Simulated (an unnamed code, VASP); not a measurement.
## TaN in VASP and in the unnamed code

Contents of INCAR:

```
PREC = Accurate
ENCUT = 520
EDIFF = 1E-6
ISMEAR = 0
SIGMA = 0.15
LREAL = F
LASPH = T
NELM = 60
ALGO = Normal
ISIF = 2
LWAVE = F
LCHARG = F
GGA = PS
NBANDS = 24
```

File KPOINTS:

```
regular mesh
0
Gamma
  14 14 10
```

POSCAR

```
TaN
1.0
    0.0000000000     -2.1874436362     -2.1874436362
    0.0000000000      2.1874436362     -2.1874436362
    4.3748872723      0.0000000000      0.0000000000
Ta N
2 2
Direct
    0.5474335804      0.4525664196     -0.0278415704
   -0.0474335804      0.0474335804      0.5278415704
    0.4478843715      0.5521156285      0.4403413200
    0.0521156285     -0.0521156285      0.0596586800
```

Input for the unnamed code:

```yaml
crystal:
  lattice:
    - [0.0, -2.1874436362, -2.1874436362]
    - [0.0, 2.1874436362, -2.1874436362]
    - [4.3748872723, 0.0, 0.0]
  atoms:
    - { symbol: Ta, position: [0.5474335804, 0.4525664196, -0.0278415704] }
    - { symbol: Ta, position: [-0.0474335804, 0.0474335804, 0.5278415704] }
    - { symbol: "N", position: [0.4478843715, 0.5521156285, 0.44034132] }
    - { symbol: "N", position: [0.0521156285, -0.0521156285, 0.05965868] }
basis:
  ecutwfc: 520.0
kpoints:
  mp_grid: { grid: [14, 14, 10] }
hamiltonian:
  xc: pbesol
  pseudopotentials: { kind: paw, paw: { folder: soft_1 } }
scf:
  occupations: { method: gaussian, width: 0.15 }
output:
  forces: true
  stress: true
  eigenvalues: true
```

Change from the starting cell: mode 1 frozen in at -0.261 Å and mode 2 at -0.228 Å (largest displacements).

Alike in both runs: task single point; functional PBEsol; k mesh 14 × 14 × 10; occupations gaussian, width 0.15 eV; no spin polarisation.

|  | VASP | unnamed code |
| --- | --- | --- |
| version | VASP 6.6.1 | unnamed code |
| potentials or method | VASP PAW PBE potentials, release 64 (Ta_pv, N) | scalar-relativistic, plane waves, PAW |
| plane-wave cutoff (eV) | 520 | 520 |
| valence electrons in the cell | 32 | 36 |

|  | VASP | unnamed code | unnamed code less VASP |
| --- | --- | --- | --- |
| gap on the k mesh at the Fermi level (eV) | none | none | - |
| pressure (GPa) | 5.2 | 4.0 | -1.16 |
| traceless stress, the component that is largest in VASP (GPa) | 17.50 | 17.31 | -0.192 |
| rms of the force components (eV/Å) | 1.210 | 1.213 | +0.0038 |

VASP's potentials were made for PBE, not for PBEsol, and the unnamed code warns of the same on its side. Atom by atom the forces differ by 0.020 eV/Å (rms over components). A gap of «none» marks a metal or a gap that the smearing closes. VASP's potentials hold 32 valence electrons a cell and the unnamed code's 36, so a difference there can come from the potentials and not from the codes.

Spin-orbit coupling is off throughout.

Cost of the runs:

- unnamed code: 36 s of wall time on 2 threads of an Intel Xeon at 2.5 GHz (Skylake/Cascade Lake), started by `dft run input.yaml --threads 2 --pin off --max-ram 4096MiB --backend cpu --events-out ev --progress --plain --runs-dir out`.

Each run was timed once on a shared host, so it is rough. A run may also have computed things that aren't shown. The unnamed code was a development build.
